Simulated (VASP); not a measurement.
Here is a VASP 6.6.1 calculation.

The input INCAR:

```
SYSTEM = Hf8O15
PREC = Accurate
ENCUT = 520
EDIFF = 1E-6
ISMEAR = -1
SIGMA = 0.01
LREAL = .FALSE.
LASPH = .TRUE.
NELM = 120
ALGO = Normal
ISIF = 2
LWAVE = .FALSE.
LCHARG = .FALSE.
GGA = PE
NBANDS = 102
NELECT = 168.0
GGA_COMPAT = .FALSE.
```

The input KPOINTS:

```
Automatic mesh
0
Gamma
  2 2 2
  0.5 0.5 0.5
```

Contents of POSCAR:

```
Hf8O15
1.0
    0.0000000000      5.0690718900      5.1011025500
    5.2936327600      0.0000000000      5.1011025500
    5.2936327600      5.0690718900      0.0000000000
Hf O
8 15
Direct
    0.2431590400      0.0023040800      0.0306743500
    0.7359407400      0.5117870600      0.5155548200
    0.2264414700      0.4838623400      1.0112794600
    0.7639983100      0.9760020300      0.4947587900
    0.2204823100      0.0265325000      0.5140786600
    0.7174400200      0.5311222500      0.0205285200
    0.2532844600      0.4803894500      0.4903635300
    0.7577577100      0.9791707400      0.9784284700
    0.0335116200      0.3246133900      0.0484504000
    0.5458794500      0.8420228600      0.5194221900
    0.9004653600      0.9908541100      0.1485865400
    0.1071510200      0.3834666900      0.3631156200
    0.6084836900      0.8809988700      0.8538742400
    0.3538035500      0.6321401900      0.1086445600
    0.8386149700      0.1579641400      0.6370759300
    0.1266834500      0.8496874100      0.4100518500
    0.4233806100      0.4567696100      0.6894140700
    0.4082486300      0.1075593700      0.1324724400
    0.8742015600      0.5553896300      0.6799640300
    0.2329142100      0.1537316300      0.7094643500
    0.7469467600      0.6569262100      0.1935731200
    0.0821118800      0.7898487700      0.8254983400
    0.5881741300      0.3004286100      0.3477497400
```

Potentials or basis: VASP PAW PBE potentials, release 64 (Hf_pv, O).

Launch:

```console
$ cat potpaw_PBE.64/Hf_pv/POTCAR potpaw_PBE.64/O/POTCAR > POTCAR
$ mpirun -np 1 vasp_std > vasp.out
```

Question: Estimate the largest force.

Answer: 0.589 eV/Å.

Forces in eV/Å, atoms in the order of the input:
```
Hf   0.087 -0.250 -0.243
Hf   0.137  0.134 -0.251
Hf  -0.480 -0.007 -0.342
Hf  -0.049 -0.130 -0.342
Hf  -0.179  0.051 -0.338
Hf  -0.086  0.148 -0.259
Hf  -0.126  0.109 -0.380
Hf  -0.170  0.055 -0.277
O   -0.003 -0.025  0.313
O   -0.010 -0.008  0.227
O    0.071  0.034  0.121
O    0.134 -0.067  0.120
O   -0.033  0.029  0.218
O    0.063 -0.071  0.222
O   -0.048 -0.171  0.253
O   -0.005  0.061  0.138
O    0.173 -0.087  0.145
O    0.111  0.011  0.291
O    0.034 -0.039  0.066
O   -0.055  0.075  0.032
O   -0.083 -0.012 -0.039
O    0.398  0.114  0.172
O    0.118  0.046  0.151
```

Caveat: the cell carries a net charge on a neutralising background, which shifts energy and pressure.

Run time: the PBE single point behind this (23 atoms in its input) needed 23 min of wall time on one MPI rank of virtual AMD Turin. The host was shared with other jobs.
